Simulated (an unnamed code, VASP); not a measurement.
One calculation of CaF2, two programs

```
CELL_PARAMETERS angstrom
0.00000 2.68719 2.82155
2.68719 0.00000 2.82155
2.68719 2.68719 0.00000
ATOMIC_POSITIONS crystal
Ca 0.00000 0.00000 0.00000
F 0.25000 0.25000 0.25000
F 0.75000 0.75000 0.75000
```

Alike in both runs: task single point; functional PBE; k mesh 10 × 10 × 10; occupations gaussian, width 0.05 eV; no spin polarisation.

|  | VASP | unnamed code |
| --- | --- | --- |
| version | VASP 6.6.1 | unnamed code |
| potentials or method | VASP PAW PBE potentials, release 64 (Ca_sv, F), cutoff 600 eV | scalar-relativistic, plane waves, PAW |
| valence electrons in the cell | 24 | 24 |

The unnamed code gave:

```
gap on the k mesh at the Fermi level (eV)                     : 7.14
least direct gap on the mesh (eV)                             : 7.38
pressure (GPa)                                                : 2.2
traceless stress, the component that is largest in VASP (GPa) : -3.88
```

Task: What did VASP give for the same quantities?

Result: gap on the k mesh at the Fermi level (eV): 7.12; least direct gap on the mesh (eV): 7.36; pressure (GPa): 2.4; traceless stress, the component that is largest in VASP (GPa): -3.84.

Time and hardware:

- unnamed code: 10 s of wall time on 1 thread of an Intel Xeon at 2.5 GHz (Skylake/Cascade Lake), started by `dft run input.yaml --threads 1 --pin off --max-ram 2560MiB --backend cpu --events-out ev --progress --plain --runs-dir out`.

Each run was timed once on a shared host, so it is rough. A time includes anything else that the run computed. The unnamed code was a development build. These times show the scale of the cost.
